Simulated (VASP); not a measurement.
# HfN (l.f) (Fm-3m) in VASP: single point with LDA

Aim: the single point of HfN (l.f) with LDA.

Everything below comes from runs of VASP 6.6.1. Logs are shortened: lines on timing, memory, paths and dates and some standing lists are left out, and cuts for length are marked.

### 1 The cell of the first run

The structure is cubic, space group Fm-3m (No. 225). Conventional cell: a = 4.468 Å, b = 4.468 Å, c = 4.468 Å, α = 90.00°, β = 90.00°, γ = 90.00°. Within 3.0 Å of Hf (site symmetry m-3m) lie 6 N at 2.23 Å. Within 3.0 Å of N (site symmetry m-3m) lie 6 Hf at 2.23 Å.

### 2 Single point, LDA

INCAR reads:

```
SYSTEM = HfN
PREC = Accurate
ENCUT = 600
EDIFF = 1E-6
ISMEAR = 0
SIGMA = 0.1
LREAL = .FALSE.
LASPH = .TRUE.
NELM = 120
ALGO = Normal
ISIF = 2
LWAVE = .FALSE.
LCHARG = .TRUE.
LELF = .TRUE.
LVHAR = .TRUE.
NBANDS = 14
GGA_COMPAT = .FALSE.
```

KPOINTS reads:

```
Automatic mesh
0
G
  16 16 16
  0 0 0
```

POSCAR reads:

```
HfN
1.0
    0.0000000000      2.2341142204      2.2341142204
    2.2341142204      0.0000000000      2.2341142204
    2.2341142204      2.2341142204      0.0000000000
Hf N
1 1
Direct
    0.0000000000      0.0000000000      0.0000000000
    0.5000000000      0.5000000000      0.5000000000
```

Potentials or basis: VASP PAW LDA potentials, release 64 (Hf_pv, N).

On the command line:

```sh
$ cat potpaw_LDA.64/Hf_pv/POTCAR potpaw_LDA.64/N/POTCAR > POTCAR
$ mpirun -np 1 vasp_std > vasp.out
```

OUTCAR:

```text
SYSTEM = HfN
   PREC = Accurate
   ENCUT = 600
   EDIFF = 1E-6
   ISMEAR = 0
   LREAL = .FALSE.
   LASPH = .TRUE.
   NELM = 120
   ISIF = 2

 ion  position               nearest neighbor table
   1  0.000  0.000  0.000-   2 2.23   2 2.23   2 2.23   2 2.23   2 2.23   2 2.23
   2  0.500  0.500  0.500-   1 2.23   1 2.23   1 2.23   1 2.23   1 2.23   1 2.23

  LATTYP: Found a face centered cubic cell.
 ALAT       =     4.4682284408

  Lattice vectors:

 A1 = (   0.0000000000,   2.2341142204,   2.2341142204)
 A2 = (   2.2341142204,   0.0000000000,   2.2341142204)
 A3 = (   2.2341142204,   2.2341142204,   0.0000000000)

Analysis of symmetry for initial positions (statically):
=====================================================================
 Subroutine PRICEL returns:
 Original cell was already a primitive cell.

 Routine SETGRP: Setting up the symmetry group for a
 face centered cubic supercell.

 Subroutine GETGRP returns: Found 48 space group operations
 (whereof 48 operations were pure point group operations)
 out of a pool of 48 trial point group operations.

The static configuration has the point symmetry O_h .

Analysis of symmetry for dynamics (positions and initial velocities):
=====================================================================
 Subroutine PRICEL returns:
 Original cell was already a primitive cell.

 Routine SETGRP: Setting up the symmetry group for a
 face centered cubic supercell.

 Subroutine GETGRP returns: Found 48 space group operations
 (whereof 48 operations were pure point group operations)
 out of a pool of 48 trial point group operations.

The dynamic configuration has the point symmetry O_h .

 Subroutine INISYM returns: Found 48 space group operations
 (whereof 48 operations are pure point group operations),
 and found     1 'primitive' translations

----------------------------------------------------------------------------------------

                                     Primitive cell

  volume of cell :      22.3021

  direct lattice vectors                    reciprocal lattice vectors
     0.000000000  2.234114220  2.234114220    -0.223802344  0.223802344  0.223802344
     2.234114220  0.000000000  2.234114220     0.223802344 -0.223802344  0.223802344
     2.234114220  2.234114220  0.000000000     0.223802344  0.223802344 -0.223802344

  length of vectors
     3.159514630  3.159514630  3.159514630     0.387637031  0.387637031  0.387637031

  position of ions in fractional coordinates (direct lattice)
     0.000000000  0.000000000  0.000000000
     0.500000000  0.500000000  0.500000000

  ion indices of the primitive-cell ions
   primitive index   ion index
                 1           1
                 2           2

----------------------------------------------------------------------------------------

 KPOINTS: Automatic mesh

Automatic generation of k-mesh.
 Grid dimensions read from file:
 generate k-points for:   16   16   16

 Generating k-lattice:

  Cartesian coordinates                     Fractional coordinates (reciprocal lattice)
    -0.013987647  0.013987647  0.013987647     0.062500000  0.000000000  0.000000000
     0.013987647 -0.013987647  0.013987647     0.000000000  0.062500000  0.000000000
     0.013987647  0.013987647 -0.013987647     0.000000000  0.000000000  0.062500000

  Length of vectors
     0.024227314  0.024227314  0.024227314

  Shift w.r.t. Gamma in fractional coordinates (k-lattice)
     0.000000000  0.000000000  0.000000000

 Subroutine IBZKPT returns following result:
 ===========================================

 Found    145 irreducible k-points:

 Following reciprocal coordinates:
            Coordinates               Weight
  0.000000  0.000000  0.000000      1.000000
  0.062500  0.000000  0.000000      8.000000
  0.125000  0.000000  0.000000      8.000000
  0.187500  0.000000  0.000000      8.000000
  0.250000  0.000000  0.000000      8.000000
  0.312500  0.000000  0.000000      8.000000
[... 16 lines left out ...]
 -0.125000  0.062500  0.000000     24.000000
 -0.062500  0.062500  0.000000     12.000000
 [... further k-points ...]
   k-points           NKPTS =    145   k-points in BZ     NKDIM =    145   number of bands    NBANDS=     14
   number of dos      NEDOS =    301   number of ions     NIONS =      2
   total plane-waves  NPLWV =  21952
   dimension x,y,z NGX =    28 NGY =   28 NGZ =   28
   dimension x,y,z NGXF=    56 NGYF=   56 NGZF=   56
   ions per type =               1   1
   NGX,Y,Z   is equivalent  to a cutoff of  14.73, 14.73, 14.73 a.u.
   NGXF,Y,Z  is equivalent  to a cutoff of  29.47, 29.47, 29.47 a.u.
 SYSTEM =  HfN
   PREC   = accura    normal or accurate (medium, high low for compatibility)
   ISTART =      0    job   : 0-new  1-cont  2-samecut
   ICHARG =      2    charge: 1-file 2-atom 10-const
   ISPIN  =      1    spin polarized calculation?
   LNONCOLLINEAR =      F non collinear calculations
   LSORBIT =      F    spin-orbit coupling
   LASPH  =      T    aspherical Exc in radial PAW
   ENCUT  =  600.0 eV  44.10 Ry    6.64 a.u.   6.31  6.31  6.31*2*pi/ulx,y,z
   NELM   =    120;   NELMIN=  2; NELMDL= -5     # of ELM steps
   EDIFF  = 0.1E-05   stopping-criterion for ELM
   LREAL  =      F    real-space projection
   EDIFFG = 0.1E-04   stopping-criterion for IOM
   NSW    =      0    number of steps for IOM
   IBRION =     -1    ionic relax: 0-MD 1-quasi-New 2-CG
   NFREE  =      0    steps in history (QN), initial steepest desc. (CG)
   ISIF   =      2    stress and relaxation
   ISYM   =      2    0-nonsym 1-usesym 2-fastsym
   POTIM  = 0.5000    time-step for ionic-motion
   TEBEG  =    0.0;   TEEND  =   0.0 temperature during run
   PSTRESS=    0.0 pullay stress
   NELECT =      15.0000    total number of electrons
   NUPDOWN=      -1.0000    fix difference up-down
   EMIN   =  10.00;   EMAX   =-10.00  energy-range for DOS
   EFERMI =   0.00;   METHOD = LEGACY
   ISMEAR =     0;   SIGMA  =   0.10  broadening in eV -4-tet -1-fermi 0-gaus
   EFERMI_NEDOS =   21; number of points for ismear=-14 and -15
   IALGO  =     38    algorithm
   IMIX   =      4    mixing-type and parameters
     AMIX     =   0.40;   BMIX     =  1.00
     AMIX_MAG =   1.60;   BMIX_MAG =  1.00
  volume/ion in A,a.u.               =      11.15        75.25
  Fermi-wavevector in a.u.,A,eV,Ry     =   1.434355  2.710537 27.992263  2.057373
  Thomas-Fermi vector in A             =   2.553772
   LORBIT       =      0    0 simple, 1 ext, 2 COOP (PROOUT), +10 PAW based schemes
   GGA     = CA    functional components
   LHFCALC =     F    Hartree Fock is set to
   AEXX    =    0.0000 exact exchange contribution
   IVDW    =     0    specifies the selected vdW correction
   LEPSILON=     F    determine dielectric tensor
   LRPA    =     F    only Hartree local field effects (RPA)
 non-spin polarized calculation
 Gauss-broadening in eV      SIGMA  =   0.10
  energy-cutoff  :      600.00
  volume of cell :       22.30
 maximum number of plane-waves:       757
 NGX is ok and might be reduce to    28
   NGX = 13   NGY = 13   NGZ = 13

 number of electron      15.0000001 magnetization

 Free energy of the ion-electron system (eV)
  ---------------------------------------------------
  ext. energy  EPLUGINS =         0.00000000
  ---------------------------------------------------
  free energy    TOTEN  =       -23.87274632 eV

  energy without entropy =      -23.86968162  energy(sigma->0) =      -23.87121397

 E-fermi :   8.4923     XC(G=0): -13.1518

 val. band max:        8.4909110334   @ k =  -0.1250   0.0625   0.0000
 cond. band min:       8.5037680067   @ k =   0.3750   0.1250   0.0000
 fundamental gap:      0.0128569733
 Fermi energy:         8.4922855760

 k-point     1 :       0.0000    0.0000    0.0000
  band No.  band energies     occupation
      1     -22.3081      2.00000
      2     -22.3081      2.00000
      3     -22.3081      2.00000
      4      -8.9285      2.00000
      5       5.5127      2.00000
      6       5.5127      2.00000
      7       5.5127      2.00000
      8       8.0878      2.00000
      9       8.0878      2.00000
     10       8.0878      2.00000
     11      10.4880      0.00000
     12      10.4880      0.00000
     13      10.8158      0.00000
     14      18.2275      0.00000

 k-point     2 :       0.0625    0.0000    0.0000
  band No.  band energies     occupation
      1     -22.3553      2.00000
      2     -22.3118      2.00000
      3     -22.3118      2.00000
      4      -8.8287      2.00000
      5       5.1006      2.00000
      6       5.2577      2.00000
      7       5.2577      2.00000
      8       8.2173      1.99990
      9       8.2301      1.99979
     10       8.2301      1.99979
     11      10.8144      0.00000
     12      10.8144      0.00000
     13      11.0946      0.00000
     14      18.5466      0.00000

 k-point     3 :       0.1250    0.0000    0.0000
  band No.  band energies     occupation
      1     -22.4870      2.00000
      2     -22.3226      2.00000
      3     -22.3226      2.00000
      4      -8.5423      2.00000
      5       4.1755      2.00000
      6       4.6741      2.00000
      7       4.6741      2.00000
      8       8.4457      1.49032
      9       8.6006      0.12543
     10       8.6006      0.12543
     11      11.6574      0.00000
     12      11.6574      0.00000
     13      11.8105      0.00000
     14      19.4358      0.00000
[... 324 lines left out ...]
 k-point    23 :      -0.1250    0.0625    0.0000
  band No.  band energies     occupation
      1     -22.5631      2.00000
      2     -22.3625      2.00000
      3     -22.3163      2.00000
      4      -8.3389      2.00000
      5       3.5601      2.00000
      6       4.1755      2.00000
      7       4.6507      2.00000
      8       8.4909      1.01551
      9       8.5703      0.26972
     10       9.3413      0.00000
     11      11.2127      0.00000
     12      12.6228      0.00000
     13      12.6704      0.00000
     14      19.9974      0.00000

 k-point    24 :      -0.0625    0.0625    0.0000
  band No.  band energies     occupation
      1     -22.4205      2.00000
      2     -22.3359      2.00000
      3     -22.3099      2.00000
      4      -8.6688      2.00000
      5       4.4739      2.00000
      6       4.7981      2.00000
      7       5.1367      2.00000
      8       8.2684      1.99845
      9       8.2789      1.99745
     10       8.7410      0.00044
     11      10.7419      0.00000
     12      11.5911      0.00000
     13      11.6985      0.00000
     14      19.0531      0.00000

 [... further k-points ...]
[... 5 lines left out ...]
  --------------------------------------------------------------------------------------
  -------------------------------------------------------------------------------------
  Total       -0.1836469     -0.1836469     -0.1836469      0.0000000      0.0000000     -0.0000000
  in kB      -13.1931362    -13.1931362    -13.1931362      0.0000000      0.0000000     -0.0000000
  external PRESSURE =     -13.1931362 kB  Pullay stress =       0.0000000 kB

 VOLUME and BASIS-vectors are now :
 -----------------------------------------------------------------------------
  energy-cutoff  :      600.00
  volume of cell :       22.30
      direct lattice vectors                 reciprocal lattice vectors
     0.000000000  2.234114220  2.234114220    -0.223802344  0.223802344  0.223802344
     2.234114220  0.000000000  2.234114220     0.223802344 -0.223802344  0.223802344
     2.234114220  2.234114220  0.000000000     0.223802344  0.223802344 -0.223802344

 POSITION                                       TOTAL-FORCE (eV/Angst)
 -----------------------------------------------------------------------------------
      0.00000      0.00000      0.00000         0.000000      0.000000      0.000000
      2.23411      2.23411      2.23411        -0.000000     -0.000000     -0.000000
 -----------------------------------------------------------------------------------
    total drift:                                0.000000      0.000000      0.000000

  FREE ENERGIE OF THE ION-ELECTRON SYSTEM (eV)
  ---------------------------------------------------
  free  energy   TOTEN  =       -23.8727463204 eV

  energy  without entropy=      -23.8696816189  energy(sigma->0) =      -23.87121397
```

It took 38 s on 1 thread of Intel Xeon Platinum 8488C (Sapphire Rapids), shared host; peak memory 0.19 GiB.

Results:

- Free energy: -23.8727 eV
- Pressure: -1.3 GPa

Caveat: spin-orbit coupling is left out, which moves the levels of the heavy elements.
